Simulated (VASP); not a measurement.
# Fe (Fd-3m) in VASP: notebook

Fe is run at these levels: PBEsol; tasks: single point.

All numbers are computed with VASP 6.6.1; they aren't measurements. Logs are shortened: lines on timing, memory, paths and dates and some standing lists are left out, and cuts for length are marked.

### Step 1. The cell of the first run

It takes space group Fd-3m (No. 227, cubic). The conventional cell has a = 4.930 Å, b = 4.930 Å, c = 4.930 Å, α = 90.00°, β = 90.00°, γ = 90.00°. Within 2.8 Å of Fe (site symmetry -43m) lie 4 Fe at 2.13 Å.

This isn't the form of Fe at room conditions, which is bcc.

### Step 2. Single point, PBEsol, collinear spin, ferromagnetic start (14.97 Å³/atom)

INCAR

```
  ALGO = Normal
  EDIFF = 1E-6
  ENCUT = 690
  GGA = PS
  GGA_COMPAT = False
  ISIF = 2
  ISMEAR = -1
  ISPIN = 2
  LASPH = True
  LCHARG = False
  LMAXMIX = 4
  LORBIT = 11
  LREAL = False
  LWAVE = False
  MAGMOM = 2.5 2.5
  NBANDS = 27
  NELM = 200
  PREC = Accurate
  SIGMA = 0.05
```

KPOINTS

```
k-points
0
Gamma
  13 13 13
```

POSCAR

```
Fe
1.0
    0.0000000000      2.4648348823      2.4648348823
    2.4648348823      0.0000000000      2.4648348823
    2.4648348823      2.4648348823      0.0000000000
Fe
2
Direct
    0.1250000000      0.1250000000      0.1250000000
    0.8750000000      0.8750000000      0.8750000000
```

Potentials or basis: VASP PAW PBE potentials, release 64 (Fe_sv).

Started as:

```console
$ cat potpaw_PBE.64/Fe_sv/POTCAR > POTCAR
$ mpirun -np 1 vasp_std > vasp.out
```

OUTCAR:

```text
EDIFF = 1E-6
   ENCUT = 690
   GGA = PS
   ISIF = 2
   ISMEAR = -1
   ISPIN = 2
   LASPH = True
   LORBIT = 11
   LREAL = False
   NELM = 200
   PREC = Accurate

 ion  position               nearest neighbor table
   1  0.125  0.125  0.125-   2 2.13   2 2.13   2 2.13   2 2.13
   2  0.875  0.875  0.875-   1 2.13   1 2.13   1 2.13   1 2.13

  LATTYP: Found a face centered cubic cell.
 ALAT       =     4.9296697646

  Lattice vectors:

 A1 = (   0.0000000000,   2.4648348823,   2.4648348823)
 A2 = (   2.4648348823,   0.0000000000,   2.4648348823)
 A3 = (   2.4648348823,   2.4648348823,   0.0000000000)

Analysis of symmetry for initial positions (statically):
=====================================================================
 Subroutine PRICEL returns:
 Original cell was already a primitive cell.

 Routine SETGRP: Setting up the symmetry group for a
 face centered cubic supercell.

 Subroutine GETGRP returns: Found 48 space group operations
 (whereof 12 operations were pure point group operations)
 out of a pool of 48 trial point group operations.

The static configuration has the point symmetry D_3d.
 The point group associated with its full space group is O_h .

Analysis of symmetry for dynamics (positions and initial velocities):
=====================================================================
 Subroutine PRICEL returns:
 Original cell was already a primitive cell.

 Routine SETGRP: Setting up the symmetry group for a
 face centered cubic supercell.

 Subroutine GETGRP returns: Found 48 space group operations
 (whereof 12 operations were pure point group operations)
 out of a pool of 48 trial point group operations.

The dynamic configuration has the point symmetry D_3d.
 The point group associated with its full space group is O_h .

Analysis of structural, dynamic, and magnetic symmetry:
=====================================================================
 Subroutine PRICEL returns:
 Original cell was already a primitive cell.

 Routine SETGRP: Setting up the symmetry group for a
 face centered cubic supercell.

 Subroutine GETGRP returns: Found 48 space group operations
 (whereof 12 operations were pure point group operations)
 out of a pool of 48 trial point group operations.

The overall configuration has the point symmetry D_3d.
 The point group associated with its full space group is O_h .

 Subroutine INISYM returns: Found 48 space group operations
 (whereof 12 operations are pure point group operations),
 and found     1 'primitive' translations

----------------------------------------------------------------------------------------

                                     Primitive cell

  volume of cell :      29.9498

  direct lattice vectors                    reciprocal lattice vectors
     0.000000000  2.464834882  2.464834882    -0.202853345  0.202853345  0.202853345
     2.464834882  0.000000000  2.464834882     0.202853345 -0.202853345  0.202853345
     2.464834882  2.464834882  0.000000000     0.202853345  0.202853345 -0.202853345

  length of vectors
     3.485802920  3.485802920  3.485802920     0.351352300  0.351352300  0.351352300

  position of ions in fractional coordinates (direct lattice)
     0.125000000  0.125000000  0.125000000
     0.875000000  0.875000000  0.875000000

  ion indices of the primitive-cell ions
   primitive index   ion index
                 1           1
                 2           2

----------------------------------------------------------------------------------------

 KPOINTS: k-points

Automatic generation of k-mesh.
 Grid dimensions read from file:
 generate k-points for:   13   13   13

 Generating k-lattice:

  Cartesian coordinates                     Fractional coordinates (reciprocal lattice)
    -0.015604103  0.015604103  0.015604103     0.076923077  0.000000000  0.000000000
     0.015604103 -0.015604103  0.015604103     0.000000000  0.076923077  0.000000000
     0.015604103  0.015604103 -0.015604103     0.000000000  0.000000000  0.076923077

  Length of vectors
     0.027027100  0.027027100  0.027027100

  Shift w.r.t. Gamma in fractional coordinates (k-lattice)
     0.000000000  0.000000000  0.000000000

 Subroutine IBZKPT returns following result:
 ===========================================

 Found     84 irreducible k-points:

 Following reciprocal coordinates:
            Coordinates               Weight
  0.000000  0.000000  0.000000      1.000000
  0.076923  0.000000  0.000000      8.000000
  0.153846  0.000000  0.000000      8.000000
  0.230769  0.000000  0.000000      8.000000
  0.307692  0.000000  0.000000      8.000000
  0.384615  0.000000  0.000000      8.000000
[... 16 lines left out ...]
  0.384615  0.153846  0.000000     24.000000
  0.461538  0.153846  0.000000     24.000000
 [... further k-points ...]
   k-points           NKPTS =     84   k-points in BZ     NKDIM =     84   number of bands    NBANDS=     27
   number of dos      NEDOS =    301   number of ions     NIONS =      2
   total plane-waves  NPLWV =  27000
   dimension x,y,z NGX =    30 NGY =   30 NGZ =   30
   dimension x,y,z NGXF=    60 NGYF=   60 NGZF=   60
   ions per type =               2
   NGX,Y,Z   is equivalent  to a cutoff of  14.31, 14.31, 14.31 a.u.
   NGXF,Y,Z  is equivalent  to a cutoff of  28.62, 28.62, 28.62 a.u.
 SYSTEM =  unknown system
   PREC   = accura    normal or accurate (medium, high low for compatibility)
   ISTART =      0    job   : 0-new  1-cont  2-samecut
   ICHARG =      2    charge: 1-file 2-atom 10-const
   ISPIN  =      2    spin polarized calculation?
   LNONCOLLINEAR =      F non collinear calculations
   LSORBIT =      F    spin-orbit coupling
   LASPH  =      T    aspherical Exc in radial PAW
   ENCUT  =  690.0 eV  50.71 Ry    7.12 a.u.   7.47  7.47  7.47*2*pi/ulx,y,z
   NELM   =    200;   NELMIN=  2; NELMDL= -5     # of ELM steps
   EDIFF  = 0.1E-05   stopping-criterion for ELM
   LREAL  =      F    real-space projection
   EDIFFG = 0.1E-04   stopping-criterion for IOM
   NSW    =      0    number of steps for IOM
   IBRION =     -1    ionic relax: 0-MD 1-quasi-New 2-CG
   NFREE  =      0    steps in history (QN), initial steepest desc. (CG)
   ISIF   =      2    stress and relaxation
   ISYM   =      2    0-nonsym 1-usesym 2-fastsym
   POTIM  = 0.5000    time-step for ionic-motion
   TEBEG  =    0.0;   TEEND  =   0.0 temperature during run
   PSTRESS=    0.0 pullay stress
   NELECT =      32.0000    total number of electrons
   NUPDOWN=      -1.0000    fix difference up-down
   EMIN   =  10.00;   EMAX   =-10.00  energy-range for DOS
   EFERMI =   0.00;   METHOD = LEGACY
   ISMEAR =    -1;   SIGMA  =   0.05  broadening in eV -4-tet -1-fermi 0-gaus
   EFERMI_NEDOS =   21; number of points for ismear=-14 and -15
   IALGO  =     38    algorithm
   IMIX   =      4    mixing-type and parameters
     AMIX     =   0.40;   BMIX     =  1.00
     AMIX_MAG =   1.60;   BMIX_MAG =  1.00
  volume/ion in A,a.u.               =      14.97       101.06
  Fermi-wavevector in a.u.,A,eV,Ry     =   1.673633  3.162708 38.110581  2.801049
  Thomas-Fermi vector in A             =   2.758570
   LORBIT       =     11    0 simple, 1 ext, 2 COOP (PROOUT), +10 PAW based schemes
   GGA     = PS    functional components
   LHFCALC =     F    Hartree Fock is set to
   AEXX    =    0.0000 exact exchange contribution
   IVDW    =     0    specifies the selected vdW correction
   LEPSILON=     F    determine dielectric tensor
   LRPA    =     F    only Hartree local field effects (RPA)
 spin polarized calculation
  energy-cutoff  :      690.00
  volume of cell :       29.95
 maximum number of plane-waves:      1252
 NGX is ok and might be reduce to    30

 number of electron      32.0000030 magnetization      -0.0203476

 number of electron      32.0000030 magnetization       0.0008577

 Free energy of the ion-electron system (eV)
  ---------------------------------------------------
  ext. energy  EPLUGINS =         0.00000000
  ---------------------------------------------------
  free energy    TOTEN  =       -15.38529260 eV

  energy without entropy =      -15.36383761  energy(sigma->0) =      -15.37456511

 E-fermi :   7.8987     XC(G=0): -11.9788

 val. band max:        7.8934022033   @ k =   0.3846   0.0000   0.0000
 cond. band min:       7.9167363911   @ k =   0.2308   0.2308   0.0000
 fundamental gap:      0.0233341878
 Fermi energy:         7.8986610790

 spin component 1

 k-point     1 :       0.0000    0.0000    0.0000
  band No.  band energies     occupation
      1     -78.8769      1.00000
      2     -78.5229      1.00000
      3     -45.1934      1.00000
      4     -45.1934      1.00000
      5     -45.1934      1.00000
      6     -44.6489      1.00000
[... 19 lines left out ...]
     26      23.3706      0.00000
     27      24.3534      0.00000
[... 661 lines left out ...]
 k-point    24 :       0.4615    0.1538    0.0000
  band No.  band energies     occupation
      1     -78.7853      1.00000
      2     -78.6156      1.00000
      3     -45.2865      1.00000
      4     -45.2677      1.00000
      5     -45.1180      1.00000
      6     -44.7302      1.00000
[... 19 lines left out ...]
     26      25.7768      0.00000
     27      27.2752      0.00000

 [... further k-points ...]

 spin component 2

 k-point     1 :       0.0000    0.0000    0.0000
  band No.  band energies     occupation
      1     -78.8764      1.00000
      2     -78.5223      1.00000
      3     -45.1928      1.00000
      4     -45.1928      1.00000
      5     -45.1928      1.00000
      6     -44.6484      1.00000
[... 19 lines left out ...]
     26      23.3709      0.00000
     27      24.3536      0.00000
[... 661 lines left out ...]
 k-point    24 :       0.4615    0.1538    0.0000
  band No.  band energies     occupation
      1     -78.7848      1.00000
      2     -78.6151      1.00000
      3     -45.2859      1.00000
      4     -45.2672      1.00000
      5     -45.1175      1.00000
      6     -44.7297      1.00000
[... 19 lines left out ...]
     26      25.7770      0.00000
     27      27.2753      0.00000

 [... further k-points ...]

------------------------ aborting loop because EDIFF is reached ----------------------------------------

  FORCE on cell =-STRESS in cart. coord.  units (eV):
  Direction    XX          YY          ZZ          XY          YZ          ZX
  --------------------------------------------------------------------------------------
  -------------------------------------------------------------------------------------
  Total       -2.3098258     -2.3098258     -2.3098258      0.0000000     -0.0000000     -0.0000000
  in kB     -123.5652403   -123.5652403   -123.5652403      0.0000000     -0.0000000     -0.0000000
  external PRESSURE =    -123.5652403 kB  Pullay stress =       0.0000000 kB

 VOLUME and BASIS-vectors are now :
 -----------------------------------------------------------------------------
  energy-cutoff  :      690.00
  volume of cell :       29.95
      direct lattice vectors                 reciprocal lattice vectors
     0.000000000  2.464834882  2.464834882    -0.202853345  0.202853345  0.202853345
     2.464834882  0.000000000  2.464834882     0.202853345 -0.202853345  0.202853345
     2.464834882  2.464834882  0.000000000     0.202853345  0.202853345 -0.202853345

 POSITION                                       TOTAL-FORCE (eV/Angst)
 -----------------------------------------------------------------------------------
      0.61621      0.61621      0.61621         0.000000     -0.000000      0.000000
      4.31346      4.31346      4.31346        -0.000000      0.000000     -0.000000
 -----------------------------------------------------------------------------------
    total drift:                               -0.000000      0.000000      0.000000

  FREE ENERGIE OF THE ION-ELECTRON SYSTEM (eV)
  ---------------------------------------------------
  free  energy   TOTEN  =       -15.3852926033 eV

  energy  without entropy=      -15.3638376103  energy(sigma->0) =      -15.37456511

 total charge

# of ion       s       p       d       tot
------------------------------------------
    1        2.233   6.012   5.637  13.882
    2        2.233   6.012   5.637  13.882
--------------------------------------------------
tot          4.467  12.023  11.273  27.763

 magnetization (x)

# of ion       s       p       d       tot
------------------------------------------
    1       -0.000   0.000   0.000   0.000
    2       -0.000   0.000   0.000   0.000
--------------------------------------------------
tot         -0.000   0.000   0.001   0.001
```

Run time: 2.5 min. Hardware: 1 thread of Intel Xeon Platinum 8259CL at 2.50GHz (Skylake/Cascade Lake), shared host; peak memory 0.28 GiB.

What came out:

* Free energy: -15.3853 eV
* Pressure: -12.4 GPa
* Band gap on the k mesh: zero (filled and empty bands overlap)
* Net moment: 0.00 μB per cell
* Valence electrons inside the program's atomic spheres: Fe 13.88

Caveat: the cell stands under tension; the moments typed at the start vanished in this run; the PAW data sets were made with another functional, which shifts forces and pressure a little.

### Step 3. Single point, PBEsol, collinear spin, antiferromagnetic start (13.31 Å³/atom)

This run uses another cell than the first one, of 13.31 Å³/atom.

INCAR

```
PREC = Accurate
ENCUT = 690
EDIFF = 1E-6
ISMEAR = -1
SIGMA = 0.05
LREAL = False
LASPH = True
NELM = 200
ALGO = Normal
ISIF = 2
LWAVE = False
LCHARG = False
ISPIN = 2
MAGMOM = 2.5 -2.5
LORBIT = 11
LMAXMIX = 4
GGA = PS
NBANDS = 27
GGA_COMPAT = False
```

KPOINTS

```
regular mesh
0
Gamma
  13 13 13
```

POSCAR

```
Fe
1.0
    0.0000000000      2.3699379603      2.3699379603
    2.3699379603      0.0000000000      2.3699379603
    2.3699379603      2.3699379603      0.0000000000
Fe
2
Direct
    0.1250000000      0.1250000000      0.1250000000
    0.8750000000      0.8750000000      0.8750000000
```

Potentials or basis: VASP PAW PBE potentials, release 64 (Fe_sv).

Started as:

```console
$ cat potpaw_PBE.64/Fe_sv/POTCAR > POTCAR
$ mpirun -np 1 vasp_std > vasp.out
```

It took 3.6 min on 1 thread of Intel Xeon Platinum 8259CL at 2.50GHz (Skylake/Cascade Lake), shared host; peak memory 0.26 GiB.

Results (log left out):

```yaml
Free_energy: -15.4517 eV
Pressure: 6.7 GPa
Band_gap_on_the_k_mesh: zero (filled and empty bands overlap)
Net_moment: 0.00 μB per cell
Valence_electrons_inside_the_program's_atomic_spheres: Fe 13.97
```

Levels at points of the mesh, in eV from the Fermi level:
Spin up:
| k point | band 14 | band 15 | band 16 | band 17 | band 18 | band 19 |
| --- | --- | --- | --- | --- | --- | --- |
| (0.00, 0.00, 0.00) | -2.68 | -0.43 | -0.43 | -0.43 | 1.43 | 1.43 |
Spin down:
```
           k point  band 12  band 13  band 14  band 15  band 16  band 17  band 18  band 19  band 20  band 21
(0.00, 0.00, 0.00)    -2.68    -2.68    -2.68    -0.43    -0.43    -0.43     1.43     1.43    15.06    15.06
```

Caveat: the cell stands under pressure; the moments typed at the start vanished in this run; the PAW data sets were made with another functional, which shifts forces and pressure a little.

(Part 1 of 2 ends here.)

The gap in the log of VASP goes by the Fermi energy; the results here count the filled bands.